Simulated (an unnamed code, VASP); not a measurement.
## CsI in VASP and in the unnamed code

```
Cs I
1.0
     0.00000    3.90508    3.90508
     3.90508    0.00000    3.90508
     3.90508    3.90508    0.00000
Cs I
1 1
Direct
  0.00000 0.00000 0.00000
  0.50000 0.50000 0.50000
```

Alike in both runs: task single point; functional PBE; k mesh 4 × 4 × 4; no spin polarisation.

|  | VASP | unnamed code |
| --- | --- | --- |
| version | VASP 6.6.1 | unnamed code |
| potentials or method | VASP PAW PBE potentials, release 64 (Cs_sv, I), cutoff 500 eV | scalar-relativistic, plane waves, PAW |
| occupations | gaussian, width 0.272114 eV | gaussian |
| valence electrons in the cell | 16 | 26 |

```tsv
	VASP	unnamed code	unnamed code less VASP
gap on the k mesh at the Fermi level (eV)	3.90	3.91	+0.010
least direct gap on the mesh (eV)	3.90	3.91	+0.010
pressure (GPa)	0.2	0.2	-0.02
```

VASP's potentials hold 16 valence electrons a cell and the unnamed code's 26, so a difference there can come from the potentials and not from the codes.

Spin-orbit coupling is off throughout.

Run times:

|  | VASP | unnamed code |
| --- | --- | --- |
| wall time | not given | 5.4 s |
| run on | 1 core | 1 thread |
| processor | Intel Xeon Platinum 8488C (Sapphire Rapids) | not recorded |
| launch command | `mpirun -np 1 vasp_std > vasp.out` | `dft run input.yaml --threads 1 --pin off --max-ram 1331MiB --backend cpu --events-out ev --progress --plain --runs-dir out` |

Each run was timed once on a host shared with other jobs, which can slow it. A time includes anything else that the run computed. The unnamed code was a development build. These times show the scale of the cost.
